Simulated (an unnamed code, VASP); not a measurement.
# In in VASP and in the unnamed code

```
In
1.0
     6.36239    0.00000    0.00000
    -3.18119    5.50999    0.00000
     0.00000    0.00000    3.19613
In
4
Direct
  0.47237 0.00000 0.00000
  0.00000 0.47237 0.00000
  0.52763 0.52763 0.00000
  0.00000 0.00000 0.50000
```

Alike in both runs: task single point; functional PBE; k mesh 3 × 3 × 6; occupations gaussian, width 0.1 eV; no spin polarisation.

|  | VASP | unnamed code |
| --- | --- | --- |
| version | VASP 6.6.1 | unnamed code |
| potentials or method | VASP PAW PBE potentials, release 64 (In_d) | scalar-relativistic, plane waves, PAW |
| plane-wave cutoff (eV) | 520 | 420 |
| valence electrons in the cell | 52 | 52 |

|  | VASP | unnamed code | unnamed code less VASP |
| --- | --- | --- | --- |
| gap on the k mesh at the Fermi level (eV) | none | none | - |
| pressure (GPa) | 0.0 | 0.0 | +0.03 |
| traceless stress, the component that is largest in VASP (GPa) | -1.04 | -1.04 | +0.003 |

A gap of «none» marks a metal or a gap that the smearing closes.

The k mesh is coarse, so the values compare programs but aren't converged.

Time and hardware:

- unnamed code: 4 s of wall time on 1 thread of an Intel Xeon Platinum 8259CL (Skylake/Cascade Lake), started by `dft run input.yaml --threads 1 --pin off --max-ram 3072MiB --backend cpu --events-out ev --progress --plain --runs-dir out`.

Each time is that of a single run on a shared host, so it is rough. A run may also have computed things that aren't shown. The unnamed code was a development build.
